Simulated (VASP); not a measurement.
# WS2 (P6_3/mmc) in VASP: further runs

Aim: see how the results for WS2 move with the level of theory and the settings. Levels: PBE+D4, PBE. Tasks: relaxation of cell and atoms.

Program: VASP 6.6.1. These are calculated values, not measurements. Logs are shortened: lines on timing, memory, paths and dates and some standing lists are left out, and cuts for length are marked.

## (1) The cell of the first run

Symmetry: P6_3/mmc, No. 194, hexagonal system. Conventional cell: a = 3.126 Å, b = 3.126 Å, c = 12.288 Å, α = 90.00°, β = 90.00°, γ = 120.00°. W (site symmetry -6m2) has 6 S at 2.37 Å and 6 W at 3.13 Å within 3.2 Å. S (site symmetry 3m) has 3 W at 2.37 Å and 7 S at 3.07 to 3.13 Å within 3.2 Å.

## (2) Relaxation of cell and atoms, PBE+D4 (17.33 Å³/atom)

Input file POSCAR:

```
WS2
1.0
    3.1260912805      0.0000000000      0.0000000000
   -1.5630456403      2.7072744634      0.0000000000
    0.0000000000      0.0000000000     12.2880946561
W S
2 4
Direct
    0.6666666667      0.3333333333      0.7500000000
    0.3333333333      0.6666666667      0.2500000000
    0.6666666667      0.3333333333      0.3750000000
    0.3333333333      0.6666666667      0.8750000000
    0.6666666667      0.3333333333      0.1250000000
    0.3333333333      0.6666666667      0.6250000000
```

Input file INCAR.step1:

```
SYSTEM = WS2
ALGO = Normal
EDIFF = 1E-7
EDIFFG = -0.002
EFERMI = MIDGAP
ENCUT = 690
GGA = PE
GGA_COMPAT = .FALSE.
IBRION = 2
ISIF = 3
ISMEAR = 0
IVDW = 13
KPAR = 4
LASPH = .TRUE.
LCHARG = .FALSE.
LREAL = .FALSE.
LWAVE = .FALSE.
NELM = 120
NELMIN = 4
NSW = 80
POTIM = 0.5
PREC = Accurate
SIGMA = 0.03
```

Input file INCAR.step4:

```
SYSTEM = WS2
ALGO = Normal
EDIFF = 1E-7
EFERMI = MIDGAP
ENCUT = 690
GGA = PE
GGA_COMPAT = .FALSE.
ISIF = 2
ISMEAR = 0
IVDW = 13
KPAR = 4
LASPH = .TRUE.
LCHARG = .FALSE.
LREAL = .FALSE.
LWAVE = .FALSE.
NELM = 120
PREC = Accurate
SIGMA = 0.03
```

Input file KPOINTS:

```
Automatic mesh
0
Gamma
  10 10 3
  0 0 0
```

Potentials or basis: VASP PAW PBE potentials, release 64 (W_sv, S).

Command:

```console
> cat potpaw_PBE.64/W_sv/POTCAR potpaw_PBE.64/S/POTCAR > POTCAR
> cp INCAR.step1 INCAR
> cp POSCAR.step1 POSCAR
> mpirun -np 4 vasp_std > vasp.out
> cp CONTCAR POSCAR
> mpirun -np 4 vasp_std > vasp.out
> cp CONTCAR POSCAR
> mpirun -np 4 vasp_std > vasp.out
> cp CONTCAR POSCAR
> cp INCAR.step4 INCAR
> mpirun -np 4 vasp_std > vasp.out
```

OUTCAR:

```text
SYSTEM = WS2
   EDIFF = 1E-7
   EFERMI = MIDGAP
   ENCUT = 690
   GGA = PE
   ISIF = 2
   ISMEAR = 0
   IVDW = 13
   LASPH = .TRUE.
   LREAL = .FALSE.
   NELM = 120
   PREC = Accurate

 ion  position               nearest neighbor table
   1  0.667  0.333  0.750-   4 2.41   6 2.41   4 2.41   6 2.41   4 2.41   6 2.41
   2  0.333  0.667  0.250-   3 2.41   5 2.41   3 2.41   5 2.41   3 2.41   5 2.41
   3  0.667  0.333  0.379-   2 2.41   2 2.41   2 2.41
   4  0.333  0.667  0.879-   1 2.41   1 2.41   1 2.41
   5  0.667  0.333  0.121-   2 2.41   2 2.41   2 2.41
   6  0.333  0.667  0.621-   1 2.41   1 2.41   1 2.41

  LATTYP: Found a hexagonal cell.
 ALAT       =     3.1562579875
 C/A-ratio  =     3.8691759080

  Lattice vectors:

 A1 = (   3.1562579875,  -0.0000000000,   0.0000000000)
 A2 = (  -1.5781289938,   2.7333995980,   0.0000000000)
 A3 = (   0.0000000000,   0.0000000000,  12.2121173644)

Analysis of symmetry for initial positions (statically):
=====================================================================
 Subroutine PRICEL returns:
 Original cell was already a primitive cell.

 Routine SETGRP: Setting up the symmetry group for a
 hexagonal supercell.

 Subroutine GETGRP returns: Found 24 space group operations
 (whereof 12 operations were pure point group operations)
 out of a pool of 24 trial point group operations.

The static configuration has the point symmetry D_3d.
 The point group associated with its full space group is D_6h.

Analysis of symmetry for dynamics (positions and initial velocities):
=====================================================================
 Subroutine PRICEL returns:
 Original cell was already a primitive cell.

 Routine SETGRP: Setting up the symmetry group for a
 hexagonal supercell.

 Subroutine GETGRP returns: Found 24 space group operations
 (whereof 12 operations were pure point group operations)
 out of a pool of 24 trial point group operations.

The dynamic configuration has the point symmetry D_3d.
 The point group associated with its full space group is D_6h.

 Subroutine INISYM returns: Found 24 space group operations
 (whereof 12 operations are pure point group operations),
 and found     1 'primitive' translations

----------------------------------------------------------------------------------------

                                     Primitive cell

  volume of cell :     105.3578

  direct lattice vectors                    reciprocal lattice vectors
     3.156257987 -0.000000000  0.000000000     0.316830881  0.182922395  0.000000000
    -1.578128994  2.733399598  0.000000000     0.000000000  0.365844789  0.000000000
     0.000000000  0.000000000 12.212117364     0.000000000  0.000000000  0.081885882

  length of vectors
     3.156257987  3.156257987 12.212117364     0.365844789  0.365844789  0.081885882

  position of ions in fractional coordinates (direct lattice)
     0.666666667  0.333333333  0.750000000
     0.333333333  0.666666667  0.250000000
     0.666666667  0.333333333  0.378927828
     0.333333333  0.666666667  0.878927828
     0.666666667  0.333333333  0.121072172
     0.333333333  0.666666667  0.621072172

  ion indices of the primitive-cell ions
   primitive index   ion index
                 1           1
                 2           2
                 3           3
                 4           4
                 5           5
                 6           6

----------------------------------------------------------------------------------------

 KPOINTS: Automatic mesh

Automatic generation of k-mesh.
 Grid dimensions read from file:
 generate k-points for:   10   10    3

 Generating k-lattice:

  Cartesian coordinates                     Fractional coordinates (reciprocal lattice)
     0.031683088  0.018292239  0.000000000     0.100000000  0.000000000  0.000000000
     0.000000000  0.036584479  0.000000000     0.000000000  0.100000000  0.000000000
     0.000000000  0.000000000  0.027295294     0.000000000  0.000000000  0.333333333

  Length of vectors
     0.036584479  0.036584479  0.027295294

  Shift w.r.t. Gamma in fractional coordinates (k-lattice)
     0.000000000  0.000000000  0.000000000

 Subroutine IBZKPT returns following result:
 ===========================================

 Found     28 irreducible k-points:

 Following reciprocal coordinates:
            Coordinates               Weight
  0.000000  0.000000  0.000000      1.000000
  0.100000  0.000000  0.000000      6.000000
  0.200000  0.000000  0.000000      6.000000
  0.300000 -0.000000  0.000000      6.000000
  0.400000  0.000000  0.000000      6.000000
  0.500000  0.000000  0.000000      3.000000
[... 16 lines left out ...]
  0.300000  0.100000  0.333333     24.000000
  0.400000  0.100000  0.333333     24.000000
 [... further k-points ...]
   k-points           NKPTS =     28   k-points in BZ     NKDIM =     28   number of bands    NBANDS=     31
   number of dos      NEDOS =    301   number of ions     NIONS =      6
   total plane-waves  NPLWV =  84672
   dimension x,y,z NGX =    28 NGY =   28 NGZ =  108
   dimension x,y,z NGXF=    56 NGYF=   56 NGZF=  216
   ions per type =               2   4
   NGX,Y,Z   is equivalent  to a cutoff of  14.75, 14.75, 14.70 a.u.
   NGXF,Y,Z  is equivalent  to a cutoff of  29.50, 29.50, 29.40 a.u.
 SYSTEM =  WS2
   PREC   = accura    normal or accurate (medium, high low for compatibility)
   ISTART =      0    job   : 0-new  1-cont  2-samecut
   ICHARG =      2    charge: 1-file 2-atom 10-const
   ISPIN  =      1    spin polarized calculation?
   LNONCOLLINEAR =      F non collinear calculations
   LSORBIT =      F    spin-orbit coupling
   LASPH  =      T    aspherical Exc in radial PAW
   ENCUT  =  690.0 eV  50.71 Ry    7.12 a.u.   6.76  6.76 26.16*2*pi/ulx,y,z
   NELM   =    120;   NELMIN=  2; NELMDL=  0     # of ELM steps
   EDIFF  = 0.1E-06   stopping-criterion for ELM
   LREAL  =      F    real-space projection
   EDIFFG = 0.1E-05   stopping-criterion for IOM
   NSW    =      0    number of steps for IOM
   IBRION =     -1    ionic relax: 0-MD 1-quasi-New 2-CG
   NFREE  =      0    steps in history (QN), initial steepest desc. (CG)
   ISIF   =      2    stress and relaxation
   ISYM   =      2    0-nonsym 1-usesym 2-fastsym
   POTIM  = 0.5000    time-step for ionic-motion
   TEBEG  =    0.0;   TEEND  =   0.0 temperature during run

   SCALEE = 1.0000    scale energy and forces
   PSTRESS=    0.0 pullay stress
   NELECT =      52.0000    total number of electrons
   NUPDOWN=      -1.0000    fix difference up-down
   EMIN   =  10.00;   EMAX   =-10.00  energy-range for DOS
   EFERMI =   0.00;   METHOD = MIDGAP
   ISMEAR =     0;   SIGMA  =   0.03  broadening in eV -4-tet -1-fermi 0-gaus
   EFERMI_NEDOS =   21; number of points for ismear=-14 and -15
   IALGO  =     38    algorithm
   IMIX   =      4    mixing-type and parameters
     AMIX     =   0.40;   BMIX     =  1.00
     AMIX_MAG =   1.60;   BMIX_MAG =  1.00
  volume/ion in A,a.u.               =      17.56       118.50
  Fermi-wavevector in a.u.,A,eV,Ry     =   1.293760  2.444852 22.773638  1.673815
  Thomas-Fermi vector in A             =   2.425385
   LORBIT       =      0    0 simple, 1 ext, 2 COOP (PROOUT), +10 PAW based schemes
   GGA     = PE    functional components
   LHFCALC =     F    Hartree Fock is set to
   AEXX    =    0.0000 exact exchange contribution
   IVDW    =    13    specifies the selected vdW correction

   LEPSILON=     F    determine dielectric tensor
   LRPA    =     F    only Hartree local field effects (RPA)

   CSHIFT  =0.1000    complex shift for real part using Kramers Kronig

   OMEGAMAX=  -1.0    maximum frequency
 non-spin polarized calculation
 Gauss-broadening in eV      SIGMA  =   0.03
  energy-cutoff  :      690.00
  volume of cell :      105.36
 maximum number of plane-waves:      4373
 NGX is ok and might be reduce to    28
   NGX = 13   NGY = 13   NGZ = 53

 number of electron      51.9999996 magnetization

 Free energy of the ion-electron system (eV)
  ---------------------------------------------------
  ext. energy  EPLUGINS =         0.00000000
  ---------------------------------------------------
  free energy    TOTEN  =       -47.21108602 eV

  energy without entropy =      -47.21108602  energy(sigma->0) =      -47.21108602

 E-fermi :   8.1231     XC(G=0): -11.0294

 val. band max:        7.6179912179   @ k =   0.0000   0.0000   0.0000
 cond. band min:       8.6282921650   @ k =   0.2000   0.2000   0.0000
 fundamental gap:      1.0103009471
 Fermi energy:         8.1231416914

 k-point     1 :       0.0000    0.0000    0.0000
  band No.  band energies     occupation
      1     -67.0150      2.00000
      2     -67.0150      2.00000
      3     -31.2705      2.00000
      4     -31.2704      2.00000
      5     -31.0947      2.00000
      6     -31.0947      2.00000
[... 23 lines left out ...]
     30       9.9214      0.00000
     31       9.9271      0.00000

 k-point     2 :       0.1000    0.0000    0.0000
  band No.  band energies     occupation
      1     -67.0132      2.00000
      2     -67.0132      2.00000
      3     -31.2641      2.00000
      4     -31.2640      2.00000
      5     -31.1301      2.00000
      6     -31.1301      2.00000
[... 23 lines left out ...]
     30       9.8767      0.00000
     31       9.8788      0.00000

 k-point     3 :       0.2000    0.0000    0.0000
  band No.  band energies     occupation
      1     -67.0085      2.00000
      2     -67.0084      2.00000
      3     -31.2473      2.00000
      4     -31.2473      2.00000
      5     -31.2218      2.00000
      6     -31.2218      2.00000
[... 703 lines left out ...]
     30      10.0571      0.00000
     31      10.5639      0.00000

 k-point    24 :       0.4000    0.1000    0.3333
  band No.  band energies     occupation
      1     -66.9962      2.00000
      2     -66.9962      2.00000
      3     -31.4368      2.00000
      4     -31.4368      2.00000
      5     -31.2033      2.00000
      6     -31.2033      2.00000
[... 23 lines left out ...]
     30      10.3764      0.00000
     31      10.9464      0.00000

 [... further k-points ...]

------------------------ aborting loop because EDIFF is reached ----------------------------------------

  DFT-D4 for vdW energy calculation

  Edisp (eV):   -2.68807

  FORCE on cell =-STRESS in cart. coord.  units (eV):
  Direction    XX          YY          ZZ          XY          YZ          ZX
  --------------------------------------------------------------------------------------
  -------------------------------------------------------------------------------------
  Total      -0.00693    -0.00693     0.00217     0.00000    -0.00000     0.00000
  in kB      -0.10539    -0.10539     0.03301     0.00000    -0.00000     0.00000
  external pressure =       -0.06 kB  Pullay stress =        0.00 kB

 VOLUME and BASIS-vectors are now :
 -----------------------------------------------------------------------------
  energy-cutoff  :      690.00
  volume of cell :      105.36
      direct lattice vectors                 reciprocal lattice vectors
     3.156257987 -0.000000000  0.000000000     0.316830881  0.182922395  0.000000000
    -1.578128994  2.733399598  0.000000000     0.000000000  0.365844789  0.000000000
     0.000000000  0.000000000 12.212117364     0.000000000  0.000000000  0.081885882

 POSITION                                       TOTAL-FORCE (eV/Angst)
 -----------------------------------------------------------------------------------
      1.57813      0.91113      9.15909         0.000000     -0.000000      0.000000
     -0.00000      1.82227      3.05303        -0.000000      0.000000      0.000000
      1.57813      0.91113      4.62751         0.000000      0.000000      0.001890
     -0.00000      1.82227     10.73357        -0.000000      0.000000      0.001890
      1.57813      0.91113      1.47855         0.000000      0.000000     -0.001890
     -0.00000      1.82227      7.58461        -0.000000     -0.000000     -0.001890
 -----------------------------------------------------------------------------------
    total drift:                               -0.000000      0.000000     -0.000000

  FREE ENERGIE OF THE ION-ELECTRON SYSTEM (eV)
  ---------------------------------------------------
  free  energy   TOTEN  =       -49.8991540766 eV

  energy  without entropy=      -49.8991540766  energy(sigma->0) =      -49.89915408
```

Run time: 6.8 min. Hardware: 4 MPI ranks of AMD EPYC 9R45 (Zen 5), shared host; peak memory 0.34 GiB.

Results:

```
Free energy                           : -49.8992 eV
Relaxed volume                        : 17.56 Å³/atom
Relaxed cell                          : a = 3.156 Å, b = 3.156 Å, c = 12.212 Å, α = 90.00°, β = 90.00°, γ = 120.00°
Space group after relaxing (to 0.1 Å) : P6_3/mmc (No. 194)
Energy gained by relaxing             : 21.3 meV/atom
Ionic steps                           : 20
Pressure after relaxing               : 0.0 GPa
Band gap on the k mesh                : 1.01 eV (least direct gap 2.15 eV)
Dispersion energy per atom            : -0.448 eV
```

Step by step:
| step | energy change (eV) | largest force (eV/Å) | pressure (GPa) | volume (Å³) |
| --- | --- | --- | --- | --- |
| 1 | 0.0000 | 1.1023 | 7.70 | 104.00 |
| 2 | -0.1191 | 0.0157 | -0.49 | 107.66 |
| 3 | -0.1194 | 0.0780 | -0.03 | 107.42 |
| 4 | -0.1237 | 0.0732 | 0.01 | 106.72 |
| 5 | -0.1269 | 0.0865 | -0.61 | 105.66 |
| 6 | -0.1275 | 0.0036 | -0.22 | 105.67 |
| 7 | -0.1277 | 0.0013 | 0.03 | 105.41 |
| 8 | -0.1277 | 0.0101 | 0.03 | 105.43 |
| 9 | -0.1277 | 0.0085 | 0.01 | 105.43 |
| 10 | -0.1277 | 0.0072 | -0.01 | 105.43 |
| 11 | -0.1277 | 0.0031 | -0.05 | 105.41 |
| 12 | -0.1277 | 0.0019 | -0.03 | 105.38 |
| 13 | -0.1277 | 0.0012 | -0.02 | 105.37 |
| 14 | -0.1278 | 0.0003 | 0.00 | 105.36 |
| 15 | -0.1278 | 0.0006 | 0.00 | 105.36 |
| 16 | -0.1278 | 0.0005 | 0.00 | 105.36 |
| 17 | -0.1278 | 0.0027 | 0.01 | 105.35 |
| 18 | -0.1278 | 0.0019 | 0.00 | 105.36 |
| 19 | -0.1278 | 0.0019 | -0.01 | 105.36 |
| 20 | -0.1278 | 0.0019 | -0.01 | 105.36 |

Final structure:
```
W S
1.0
     3.15626    0.00000    0.00000
    -1.57813    2.73340    0.00000
     0.00000    0.00000   12.21212
W S
2 4
Direct
  0.66667 0.33333 0.75000
  0.33333 0.66667 0.25000
  0.66667 0.33333 0.37893
  0.33333 0.66667 0.87893
  0.66667 0.33333 0.12107
  0.33333 0.66667 0.62107
```

Caveat: spin-orbit coupling is left out, which moves the levels of the heavy elements; an odd mesh through Γ misses points on the zone boundary, where band edges can lie.

## (3) Relaxation of cell and atoms, PBE, target pressure 5 GPa, at which the enthalpy is minimised

This run uses another cell than the first one, of 18.24 Å³/atom.

Input file INCAR:

```
PREC = Accurate
ENCUT = 600
EDIFF = 1E-6
ISMEAR = -1
SIGMA = 0.05
LREAL = F
LASPH = T
NELM = 60
ALGO = Normal
ISIF = 3
LWAVE = F
LCHARG = F
GGA = PE
IBRION = 2
NSW = 60
EDIFFG = -0.01
PSTRESS = 50.0
```

Input file KPOINTS:

```
Automatic mesh
0
Gamma
  10 10 3
```

POSCAR, as its differences from that of step 2:

```diff
@@ -2,5 +2,5 @@
 1.0
-    3.1260912805      0.0000000000      0.0000000000
-   -1.5630456403      2.7072744634      0.0000000000
-    0.0000000000      0.0000000000     12.2880946561
+    3.1800000000      0.0000000000      0.0000000000
+   -1.5900000000      2.7539607840      0.0000000000
+    0.0000000000      0.0000000000     12.5000000000
 W S
```

Potentials or basis: VASP PAW PBE potentials, release 64 (W_sv, S).

Command:

```console
> cat potpaw_PBE.64/W_sv/POTCAR potpaw_PBE.64/S/POTCAR > POTCAR
> mpirun -np 1 vasp_std > vasp.out
```

It took 18 min on 1 thread of Intel Xeon Platinum 8259CL at 2.50GHz (Skylake/Cascade Lake), shared host; peak memory 0.34 GiB.

It converged, with:

- Free energy: -47.1582 eV
- Relaxed volume: 17.24 Å³/atom
- Relaxed cell: a = 3.148 Å, b = 3.148 Å, c = 12.050 Å, α = 90.00°, β = 90.00°, γ = 120.00°
- Space group after relaxing (to 0.1 Å): P6_3/mmc (No. 194)
- Energy change on relaxing (the run minimises the enthalpy): +20.8 meV/atom
- Ionic steps: 13
- Pressure after relaxing: 5.0 GPa
- Band gap on the k mesh: 0.93 eV (least direct gap 2.16 eV)

Forces in eV/Å, atoms in the order of the input:
```
W    0.000  0.000  0.000
W    0.000  0.000  0.000
S    0.000  0.000  0.003
S    0.000  0.000  0.003
S    0.000  0.000 -0.003
S    0.000  0.000 -0.003
```

Stress tensor (GPa, compression positive):
```
4.95 0.00 0.00
0.00 4.95 0.00
0.00 0.00 5.09
```

Step by step:
| step | energy change (eV) | largest force (eV/Å) | pressure (GPa) | volume (Å³) |
| --- | --- | --- | --- | --- |
| 1 | 0.0000 | 0.1307 | 2.28 | 109.47 |
| 2 | 0.1607 | 0.7028 | 9.62 | 104.63 |
| 3 | 0.0477 | 0.3840 | 5.44 | 107.23 |
| 4 | 0.0593 | 0.0287 | 4.66 | 106.47 |
| 5 | 0.0556 | 0.0775 | 4.77 | 106.57 |
| 6 | 0.0650 | 0.0700 | 4.82 | 105.99 |
| 7 | 0.1029 | 0.0488 | 5.11 | 104.23 |
| 8 | 0.2392 | 0.0099 | 6.22 | 100.68 |
| 9 | 0.1223 | 0.0751 | 5.43 | 103.55 |
| 10 | 0.1295 | 0.0707 | 5.48 | 103.32 |
| 11 | 0.1163 | 0.3090 | 2.70 | 104.09 |
| 12 | 0.1249 | 0.0044 | 5.00 | 103.45 |
| 13 | 0.1248 | 0.0028 | 5.00 | 103.45 |

Final structure:
```cif
data_structure
_symmetry_space_group_name_H-M 'P 1'
_symmetry_Int_Tables_number 1
_cell_length_a 3.1485
_cell_length_b 3.1485
_cell_length_c 12.0502
_cell_angle_alpha 90.000
_cell_angle_beta 90.000
_cell_angle_gamma 120.000
_cell_volume 103.45
loop_
_atom_site_label
_atom_site_type_symbol
_atom_site_fract_x
_atom_site_fract_y
_atom_site_fract_z
_atom_site_occupancy
W1 W 0.66667 0.33333 0.75000 1
W2 W 0.33333 0.66667 0.25000 1
S1 S 0.66667 0.33333 0.38069 1
S2 S 0.33333 0.66667 0.88069 1
S3 S 0.66667 0.33333 0.11931 1
S4 S 0.33333 0.66667 0.61931 1
```

Levels at points of the mesh, in eV from the valence-band top:
```
           k point  band 23  band 24  band 25  band 26  band 27  band 28  band 29  band 30
(0.00, 0.00, 0.00)    -2.22    -1.38    -1.33     0.00     2.25     2.25     2.25     2.26
(0.50, 0.00, 0.00)    -2.06    -1.82    -1.78    -1.58     2.29     2.34     2.53     2.89
```

Caveat: the cell is relaxed towards a set pressure, so the run minimises the enthalpy, not the energy; spin-orbit coupling is left out, which moves the levels of the heavy elements; an odd mesh through Γ misses points on the zone boundary, where band edges can lie; this functional lacks dispersion, which binds the layers, so the pressure and a relaxed spacing across them are unreliable.

(Continued in part 2 of 2.)
